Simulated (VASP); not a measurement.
# Nb16Cu (a cell with a defect) in VASP: further runs

Nb16Cu (a cell with a defect) is run at these levels: PBE; tasks: single point.

All numbers are computed with VASP 6.6.1; they aren't measurements. Logs are shortened: lines on timing, memory, paths and dates and some standing lists are left out, and cuts for length are marked.

### 1 The cell of the first run

The cell holds a defect, 17 atoms: a = 6.600 Å, b = 6.600 Å, c = 6.600 Å, α = 90.00°, β = 90.00°, γ = 90.00°.

### 2 Single point, PBE

Contents of INCAR:

```
SYSTEM = Nb16Cu
PREC     = Accurate       ! precision mode
ENCUT    = 520            ! plane-wave cutoff, eV
EDIFF    = 1E-6           ! SCF threshold, eV
ISMEAR   = -1             ! smearing method
SIGMA    = 0.05           ! smearing width, eV
LREAL    = .FALSE.        ! projectors in reciprocal space
LASPH    = .TRUE.         ! aspherical terms in the spheres
NELM     = 120            ! most SCF steps
ALGO     = Normal         ! electronic algorithm
ISIF     = 2              ! what is computed and relaxed
LWAVE    = .FALSE.        ! write WAVECAR
LCHARG   = .FALSE.        ! write CHGCAR
GGA      = PE             ! functional
NBANDS   = 124            ! bands
GGA_COMPAT= .FALSE.
```

Contents of KPOINTS:

```
Automatic mesh
0
G
  2 2 2
  0 0 0
```

Contents of POSCAR:

```
Nb16Cu
1.0
    6.6000000000      0.0000000000      0.0000000000
    0.0000000000      6.6000000000      0.0000000000
    0.0000000000      0.0000000000      6.6000000000
Nb Cu
16 1
Direct
   -0.0265000000      0.1093181818      0.0038787879
    0.4896969697      0.1489848485      0.0477727273
   -0.0331818182      0.6250303030      0.0034242424
    0.0006818182      0.1502424242      0.5282878788
    0.2059242424      0.3399393939      0.2494848485
    0.4349090909      0.5510909091      0.0370757576
    0.4878181818      0.1342424242      0.5045454545
    0.7220303030      0.3687424242      0.2784242424
   -0.0085000000      0.5981060606      0.4891060606
    0.2398181818      0.8827727273      0.2618030303
    0.2327272727      0.3706818182      0.8155151515
    0.4691818182      0.6531212121      0.5349696970
    0.7053333333      0.8446515152      0.2630606061
    0.7250606061      0.3695909091      0.7793333333
    0.2351515152      0.8626060606      0.7679848485
    0.7830000000      0.8773787879      0.6668636364
    0.5674393939      0.8267575758      0.9108636364
```

Potentials or basis: VASP PAW PBE potentials, release 64 (Nb_sv, Cu).

On the command line:

```sh
> cat potpaw_PBE.64/Nb_sv/POTCAR potpaw_PBE.64/Cu/POTCAR > POTCAR
> mpirun -np 1 vasp_std > vasp.out
```

OUTCAR:

```text
SYSTEM = Nb16Cu
   PREC = Accurate
   ENCUT = 520
   EDIFF = 1E-6
   ISMEAR = -1
   LREAL = .FALSE.
   LASPH = .TRUE.
   NELM = 120
   ISIF = 2
   GGA = PE

 ion  position               nearest neighbor table
   1  0.974  0.109  0.004-   5 2.70  11 2.73  14 2.80  15 2.84  10 2.87  16 2.98   8 2.99  13 3.02

   2  0.490  0.149  0.048-  17 2.37   8 2.60   5 2.62   6 2.68  11 2.71  14 2.77  10 2.79  13 2.84
                             7 3.02
   3  0.967  0.625  0.003-  11 2.73  14 2.75  15 2.83  13 2.83   5 2.94   8 2.96  10 3.01  16 3.03

   4  0.001  0.150  0.528-  16 2.48   5 2.61  11 2.84  14 2.85   8 2.86  15 2.92  10 2.95   9 2.97

   5  0.206  0.340  0.249-   6 2.49   4 2.61   2 2.62   1 2.70   9 2.72   7 2.85  11 2.88   3 2.94
                            10 3.03
   6  0.435  0.551  0.037-  17 2.18  11 2.31   5 2.49   2 2.68   8 2.75  14 2.83  10 2.94  15 3.02
                            13 3.03
   7  0.488  0.134  0.505-   8 2.65  16 2.80  10 2.83   5 2.85  14 2.86  13 2.87  15 3.00   2 3.02

   8  0.722  0.369  0.278-   2 2.60   7 2.65   9 2.72   6 2.75   4 2.86   3 2.96   1 2.99  12 3.03

   9  0.992  0.598  0.489-  16 2.58   8 2.72   5 2.72  13 2.91  10 2.91   4 2.97  15 3.00  14 3.01

  10  0.240  0.883  0.262-   2 2.79  12 2.80   7 2.83   1 2.87   9 2.91   6 2.94   4 2.95   3 3.01
                             5 3.03
  11  0.233  0.371  0.816-   6 2.31   2 2.71   3 2.73   1 2.73   4 2.84   5 2.88
  12  0.469  0.653  0.535-  15 2.58  16 2.69  13 2.69  10 2.80  17 2.81  14 2.99   8 3.03
  13  0.705  0.845  0.263-  17 2.50  12 2.69  16 2.72   3 2.83   2 2.84   7 2.87   9 2.91   1 3.02
                             6 3.03
  14  0.725  0.370  0.779-   3 2.75   2 2.77   1 2.80   6 2.83   4 2.85   7 2.86  12 2.99   9 3.01

  15  0.235  0.863  0.768-  17 2.40  12 2.58   3 2.83   1 2.84   4 2.92   7 3.00   9 3.00   6 3.02

  16  0.783  0.877  0.667-  17 2.17   4 2.48   9 2.58  12 2.69  13 2.72   7 2.80   1 2.98   3 3.03

  17  0.567  0.827  0.911-  16 2.17   6 2.18   2 2.37  15 2.40  13 2.50  12 2.81

  LATTYP: Found a simple cubic cell.
 ALAT       =     6.6000000000

  Lattice vectors:

 A1 = (   6.6000000000,   0.0000000000,   0.0000000000)
 A2 = (   0.0000000000,   6.6000000000,   0.0000000000)
 A3 = (   0.0000000000,   0.0000000000,   6.6000000000)

Analysis of symmetry for initial positions (statically):
=====================================================================
 Subroutine PRICEL returns:
 Original cell was already a primitive cell.

 Routine SETGRP: Setting up the symmetry group for a
 simple cubic supercell.

 Subroutine GETGRP returns: Found  1 space group operations
 (whereof  1 operations were pure point group operations)
 out of a pool of 48 trial point group operations.

The static configuration has the point symmetry C_1 .

Analysis of symmetry for dynamics (positions and initial velocities):
=====================================================================
 Subroutine PRICEL returns:
 Original cell was already a primitive cell.

 Routine SETGRP: Setting up the symmetry group for a
 simple cubic supercell.

 Subroutine GETGRP returns: Found  1 space group operations
 (whereof  1 operations were pure point group operations)
 out of a pool of 48 trial point group operations.

The dynamic configuration has the point symmetry C_1 .

 Subroutine INISYM returns: Found  1 space group operations
 (whereof  1 operations are pure point group operations),
 and found     1 'primitive' translations

----------------------------------------------------------------------------------------

                                     Primitive cell

  volume of cell :     287.4960

  direct lattice vectors                    reciprocal lattice vectors
     6.600000000  0.000000000  0.000000000     0.151515152  0.000000000  0.000000000
     0.000000000  6.600000000  0.000000000     0.000000000  0.151515152  0.000000000
     0.000000000  0.000000000  6.600000000     0.000000000  0.000000000  0.151515152

  length of vectors
     6.600000000  6.600000000  6.600000000     0.151515152  0.151515152  0.151515152

  position of ions in fractional coordinates (direct lattice)
     0.973500000  0.109318182  0.003878788
     0.489696970  0.148984848  0.047772727
     0.966818182  0.625030303  0.003424242
     0.000681818  0.150242424  0.528287879
     0.205924242  0.339939394  0.249484849
     0.434909091  0.551090909  0.037075758
[... 9 lines left out ...]
     0.783000000  0.877378788  0.666863636
     0.567439394  0.826757576  0.910863636

  ion indices of the primitive-cell ions
   primitive index   ion index
                 1           1
                 2           2
                 3           3
                 4           4
                 5           5
                 6           6
[... 9 lines left out ...]
                16          16
                17          17

----------------------------------------------------------------------------------------

 KPOINTS: Automatic mesh

Automatic generation of k-mesh.
 Grid dimensions read from file:
 generate k-points for:    2    2    2

 Generating k-lattice:

  Cartesian coordinates                     Fractional coordinates (reciprocal lattice)
     0.075757576  0.000000000  0.000000000     0.500000000  0.000000000  0.000000000
     0.000000000  0.075757576  0.000000000     0.000000000  0.500000000  0.000000000
     0.000000000  0.000000000  0.075757576     0.000000000  0.000000000  0.500000000

  Length of vectors
     0.075757576  0.075757576  0.075757576

  Shift w.r.t. Gamma in fractional coordinates (k-lattice)
     0.000000000  0.000000000  0.000000000

 Subroutine IBZKPT returns following result:
 ===========================================

 Found      8 irreducible k-points:

 Following reciprocal coordinates:
            Coordinates               Weight
  0.000000  0.000000  0.000000      1.000000
  0.500000  0.000000  0.000000      1.000000
  0.000000  0.500000  0.000000      1.000000
  0.000000  0.000000  0.500000      1.000000
  0.500000  0.500000  0.000000      1.000000
  0.000000  0.500000  0.500000      1.000000
  0.500000  0.000000  0.500000      1.000000
  0.500000  0.500000  0.500000      1.000000
   k-points           NKPTS =      8   k-points in BZ     NKDIM =      8   number of bands    NBANDS=    124
   number of dos      NEDOS =    301   number of ions     NIONS =     17
   total plane-waves  NPLWV = 125000
   dimension x,y,z NGX =    50 NGY =   50 NGZ =   50
   dimension x,y,z NGXF=   100 NGYF=  100 NGZF=  100
   ions per type =              16   1
   NGX,Y,Z   is equivalent  to a cutoff of  12.59, 12.59, 12.59 a.u.
   NGXF,Y,Z  is equivalent  to a cutoff of  25.19, 25.19, 25.19 a.u.
 SYSTEM =  Nb16Cu
   PREC   = accura    normal or accurate (medium, high low for compatibility)
   ISTART =      0    job   : 0-new  1-cont  2-samecut
   ICHARG =      2    charge: 1-file 2-atom 10-const
   ISPIN  =      1    spin polarized calculation?
   LNONCOLLINEAR =      F non collinear calculations
   LSORBIT =      F    spin-orbit coupling
   LASPH  =      T    aspherical Exc in radial PAW
   ENCUT  =  520.0 eV  38.22 Ry    6.18 a.u.  12.27 12.27 12.27*2*pi/ulx,y,z
   NELM   =    120;   NELMIN=  2; NELMDL= -5     # of ELM steps
   EDIFF  = 0.1E-05   stopping-criterion for ELM
   LREAL  =      F    real-space projection
   EDIFFG = 0.1E-04   stopping-criterion for IOM
   NSW    =      0    number of steps for IOM
   IBRION =     -1    ionic relax: 0-MD 1-quasi-New 2-CG
   NFREE  =      0    steps in history (QN), initial steepest desc. (CG)
   ISIF   =      2    stress and relaxation
   ISYM   =      2    0-nonsym 1-usesym 2-fastsym
   POTIM  = 0.5000    time-step for ionic-motion
   TEBEG  =    0.0;   TEEND  =   0.0 temperature during run
   PSTRESS=    0.0 pullay stress
   NELECT =     219.0000    total number of electrons
   NUPDOWN=      -1.0000    fix difference up-down
   EMIN   =  10.00;   EMAX   =-10.00  energy-range for DOS
   EFERMI =   0.00;   METHOD = LEGACY
   ISMEAR =    -1;   SIGMA  =   0.05  broadening in eV -4-tet -1-fermi 0-gaus
   EFERMI_NEDOS =   21; number of points for ismear=-14 and -15
   IALGO  =     38    algorithm
   IMIX   =      4    mixing-type and parameters
     AMIX     =   0.40;   BMIX     =  1.00
     AMIX_MAG =   1.60;   BMIX_MAG =  1.00
  volume/ion in A,a.u.               =      16.91       114.12
  Fermi-wavevector in a.u.,A,eV,Ry     =   1.495130  2.825386 30.414647  2.235413
  Thomas-Fermi vector in A             =   2.607314
   LORBIT       =      0    0 simple, 1 ext, 2 COOP (PROOUT), +10 PAW based schemes
   GGA     = PE    functional components
   LHFCALC =     F    Hartree Fock is set to
   AEXX    =    0.0000 exact exchange contribution
   IVDW    =     0    specifies the selected vdW correction
   LEPSILON=     F    determine dielectric tensor
   LRPA    =     F    only Hartree local field effects (RPA)
 non-spin polarized calculation
  energy-cutoff  :      520.00
  volume of cell :      287.50
 maximum number of plane-waves:      7809
 NGX is ok and might be reduce to    50

 number of electron     219.0000004 magnetization

 Free energy of the ion-electron system (eV)
  ---------------------------------------------------
  ext. energy  EPLUGINS =         0.00000000
  ---------------------------------------------------
  free energy    TOTEN  =      -160.40419359 eV

  energy without entropy =     -160.25805520  energy(sigma->0) =     -160.33112439

 E-fermi :  11.8567     XC(G=0): -12.6896

 val. band max:       11.8531830963   @ k =   0.5000   0.0000   0.0000
 cond. band min:      11.9027210566   @ k =   0.5000   0.5000   0.0000
 fundamental gap:      0.0495379603
 Fermi energy:        11.8566745958

 k-point     1 :       0.0000    0.0000    0.0000
  band No.  band energies     occupation
      1     -42.7889      2.00000
      2     -42.6409      2.00000
      3     -42.6227      2.00000
      4     -42.5519      2.00000
      5     -42.5398      2.00000
      6     -42.5255      2.00000
[... 981 lines left out ...]
    120      13.6645      0.00000
    121      13.9337      0.00000
 [bands above 121 left out]

------------------------ aborting loop because EDIFF is reached ----------------------------------------

  FORCE on cell =-STRESS in cart. coord.  units (eV):
  Direction    XX          YY          ZZ          XY          YZ          ZX
  --------------------------------------------------------------------------------------
  -------------------------------------------------------------------------------------
  Total       30.7815281     34.6084381     33.2895809      2.9145751     -2.8539457     -3.6164778
  in kB      171.5414006    192.8682656    185.5184482     16.2425429    -15.9046635    -20.1541544
  external PRESSURE =     183.3093715 kB  Pullay stress =       0.0000000 kB

 VOLUME and BASIS-vectors are now :
 -----------------------------------------------------------------------------
  energy-cutoff  :      520.00
  volume of cell :      287.50
      direct lattice vectors                 reciprocal lattice vectors
     6.600000000  0.000000000  0.000000000     0.151515152  0.000000000  0.000000000
     0.000000000  6.600000000  0.000000000     0.000000000  0.151515152  0.000000000
     0.000000000  0.000000000  6.600000000     0.000000000  0.000000000  0.151515152

 POSITION                                       TOTAL-FORCE (eV/Angst)
 -----------------------------------------------------------------------------------
      6.42510      0.72150      0.02560        -0.240982     -0.460608      0.646602
      3.23200      0.98330      0.31530        -0.221201     -1.466086     -0.746009
      6.38100      4.12520      0.02260        -0.475053     -0.487922      0.629861
      0.00450      0.99160      3.48670        -0.083998     -0.591560     -0.982435
      1.35910      2.24360      1.64660        -0.172171      1.261956      2.808096
      2.87040      3.63720      0.24470         0.396846      1.513550      2.319804
[... 9 lines left out ...]
      5.16780      5.79070      4.40130         1.939302      0.607654     -0.310269
      3.74510      5.45660      6.01170         1.238559      0.871223      0.450505
 -----------------------------------------------------------------------------------
    total drift:                                0.001042      0.001140     -0.000476

  FREE ENERGIE OF THE ION-ELECTRON SYSTEM (eV)
  ---------------------------------------------------
  free  energy   TOTEN  =      -160.4041935870 eV

  energy  without entropy=     -160.2580551961  energy(sigma->0) =     -160.33112439
```

It took 16 min on 1 thread of Oxide Virtual Turin-like, shared host; peak memory 0.43 GiB.

What came out:

```
Free energy            : -160.4042 eV
Pressure               : 18.3 GPa
Largest force          : 4.832 eV/Å
Band gap on the k mesh : zero (an odd number of electrons rules out a gap without spin polarisation)
```

Forces on the atoms (eV/Å):
```
Nb  -0.241 -0.461  0.647
Nb  -0.221 -1.466 -0.746
Nb  -0.475 -0.488  0.630
Nb  -0.084 -0.592 -0.982
Nb  -0.172  1.262  2.808
Nb   0.397  1.514  2.320
Nb  -0.313 -0.095  1.747
Nb   0.438 -0.024 -0.236
Nb   0.465  0.588  0.878
Nb  -1.218 -1.166  0.048
Nb  -1.750 -0.953 -4.402
Nb  -0.148 -2.379 -0.943
Nb   1.599  1.119  0.189
Nb   0.352  0.441 -1.096
Nb  -1.808  1.222 -1.001
Nb   1.939  0.608 -0.310
Cu   1.239  0.871  0.451
```

Levels at points of the mesh, in eV from the Fermi level:
```csv
k point,band 107,band 108,band 109,band 110,band 111,band 112
"(0.00, 0.00, 0.00)",0.06,0.09,0.24,0.51,0.60,0.67
"(0.50, 0.00, 0.00)",-0.12,0.00,0.10,0.13,0.27,0.33
"(0.00, 0.50, 0.00)",-0.16,-0.05,0.07,0.21,0.28,0.39
"(0.00, 0.00, 0.50)",-0.03,0.06,0.09,0.12,0.35,0.40
"(0.50, 0.50, 0.00)",-0.43,-0.40,-0.31,-0.21,0.05,0.08
"(0.00, 0.50, 0.50)",-0.42,-0.38,-0.23,-0.19,-0.01,0.09
"(0.50, 0.00, 0.50)",-0.50,-0.38,-0.27,-0.15,-0.11,0.00
"(0.50, 0.50, 0.50)",-1.02,-0.86,-0.82,-0.70,-0.68,-0.58
```

Caveat: the k points lie up to 0.48 Å⁻¹ apart, too coarse for converged energies and pressures of a metal; the atoms stand as in a frame of molecular dynamics.

### 3 Single point, PBE

Contents of INCAR:

```
SYSTEM = Nb16Cu
ALGO     = Normal         ! electronic algorithm
EDIFF    = 1E-6           ! SCF threshold, eV
ENCUT    = 520            ! plane-wave cutoff, eV
GGA      = PE             ! functional
GGA_COMPAT= .False.      
ISIF     = 2              ! what is computed and relaxed
ISMEAR   = -1             ! smearing method
LASPH    = .True.         ! aspherical terms in the spheres
LCHARG   = .False.        ! write CHGCAR
LREAL    = .False.        ! projectors in reciprocal space
LWAVE    = .False.        ! write WAVECAR
NBANDS   = 124            ! bands
NELM     = 120            ! most SCF steps
PREC     = Accurate       ! precision mode
SIGMA    = 0.05           ! smearing width, eV
```

Contents of KPOINTS:

```
k-points
0
Gamma
  2 2 2
  0 0 0
```

Contents of POSCAR:

```
Nb16Cu
1.0
    6.6000000000      0.0000000000      0.0000000000
    0.0000000000      6.6000000000      0.0000000000
    0.0000000000      0.0000000000      6.6000000000
Nb Cu
16 1
Direct
   -0.0150757576      0.1203030303      0.0204848485
    0.4677121212      0.1437424242      0.0626666667
   -0.0212878788      0.5913333333      0.0001515152
   -0.0109393939      0.1110757576      0.4951515152
    0.2218181818      0.3676666667      0.2831212121
    0.4692727273      0.5983636364      0.0171515152
    0.4754090909      0.1215606061      0.5315909091
    0.7073787879      0.3674090909      0.2803787879
   -0.0099696970      0.5905454545      0.4930000000
    0.2402424242      0.8713939394      0.2666363636
    0.2448636364      0.3556060606      0.8016060606
    0.4623636364      0.6306666667      0.5059242424
    0.6851363636      0.8618787879      0.2673484848
    0.7167727273      0.3634696970      0.7901969697
    0.1992121212      0.8813333333      0.7511818182
    0.8141818182      0.8743787879      0.6684848485
    0.5908939394      0.8790757576      0.9056212121
```

Potentials or basis: VASP PAW PBE potentials, release 64 (Nb_sv, Cu).

On the command line:

```sh
> cat potpaw_PBE.64/Nb_sv/POTCAR potpaw_PBE.64/Cu/POTCAR > POTCAR
> mpirun -np 1 vasp_std > vasp.out
```

Run time: 15 min. Hardware: 1 thread of Oxide Virtual Turin-like, shared host; peak memory 0.43 GiB.

It converged, with:

```yaml
Free_energy: -160.5116 eV
Pressure: 18.8 GPa
Largest_force: 4.154 eV/Å
Band_gap_on_the_k_mesh: zero (an odd number of electrons rules out a gap without spin polarisation)
```

Forces on the atoms (eV/Å):
```
Nb  -1.174 -0.836  0.171
Nb  -1.464  2.153  0.510
Nb  -0.520  1.184  0.773
Nb   0.435  2.900 -0.649
Nb   0.185 -0.078 -0.498
Nb  -2.041 -2.815  2.273
Nb  -0.053  0.096  0.526
Nb   1.118  0.207 -0.152
Nb  -0.376 -0.112  0.255
Nb  -1.657 -0.740 -0.883
Nb  -1.354  0.566 -2.073
Nb   0.488 -0.804  1.704
Nb   3.451 -0.104  0.155
Nb   1.142 -0.067 -1.540
Nb   2.749 -1.041  1.242
Nb  -1.252 -1.567  0.502
Cu   0.324  1.056 -2.316
```

Stress tensor (GPa, compression positive):
```
18.68  0.64 -5.14
 0.64 19.24 -0.01
-5.14 -0.01 18.44
```

Levels at points of the mesh, in eV from the Fermi level:
```tsv
k point	band 105	band 106	band 107	band 108	band 109	band 110	band 111	band 112	band 113	band 114
(0.00, 0.00, 0.00)	-0.08	0.05	0.12	0.24	0.28	0.47	0.60	0.78	0.80	0.95
(0.50, 0.00, 0.00)	-0.36	-0.25	-0.10	0.06	0.12	0.26	0.30	0.48	0.50	0.59
(0.00, 0.50, 0.00)	-0.27	-0.14	-0.09	0.04	0.09	0.17	0.31	0.41	0.49	0.69
(0.00, 0.00, 0.50)	-0.41	-0.31	-0.18	0.00	0.18	0.27	0.38	0.45	0.49	0.65
(0.50, 0.50, 0.00)	-0.58	-0.54	-0.38	-0.29	-0.25	-0.21	-0.11	0.04	0.28	0.38
(0.00, 0.50, 0.50)	-0.62	-0.58	-0.54	-0.46	-0.37	-0.28	-0.17	0.08	0.28	0.37
(0.50, 0.00, 0.50)	-0.65	-0.58	-0.56	-0.42	-0.33	-0.24	-0.17	-0.01	0.17	0.40
(0.50, 0.50, 0.50)	-1.21	-1.12	-1.11	-0.99	-0.97	-0.86	-0.76	-0.67	-0.49	-0.39
```

Caveat: the k points lie up to 0.48 Å⁻¹ apart, too coarse for converged energies and pressures of a metal; the atoms stand as in a frame of molecular dynamics.

The gap in the log of VASP goes by the Fermi energy; the results here count the filled bands.